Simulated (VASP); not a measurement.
C, 2 atoms in the cell. Symmetry: Imma, No. 74, orthorhombic system. Conventional cell: a = 2.428 Å, b = 2.617 Å, c = 3.567 Å, α = 90.00°, β = 90.00°, γ = 90.00°. Within 2.0 Å of C (site symmetry mm2) lie 4 C at 1.51 to 1.58 Å.  This cell differs from its parent crystal: strain +0.0750 x Voigt [0, 0, 0, 1, 0, 0].

* Program: VASP 6.6.1
* Task: single point
* Functional: r2SCAN
* Potentials or basis: VASP PAW PBE potentials, release 64 (C_h)
* Cutoff: 1430 eV
* k mesh: 12 × 12 × 12
* Occupations: gaussian, width 0.05 eV
* Spin: no spin polarisation
* Dipole correction: no
* Further INCAR settings: ALGO = Normal; EDIFF = 1e-06; NBANDS = 11

Potentials or basis: VASP PAW PBE potentials, release 64 (C_h).

Command:

```sh
$ cat potpaw_PBE.64/C_h/POTCAR > POTCAR
$ cp INCAR.step1 INCAR
$ mpirun -np 1 vasp_std > vasp.out
$ cp INCAR.step2 INCAR
$ mpirun -np 1 vasp_std > vasp.out
```

Hardware: 1 thread of AMD EPYC 7R13 Processor (Zen 3), on a shared host.

Task: Estimate the wall time of this run.

Result: It took 5.6 min on 1 thread of AMD EPYC 7R13 Processor (Zen 3), on a shared host, peak memory 0.23 GiB. Counts: k points 280.
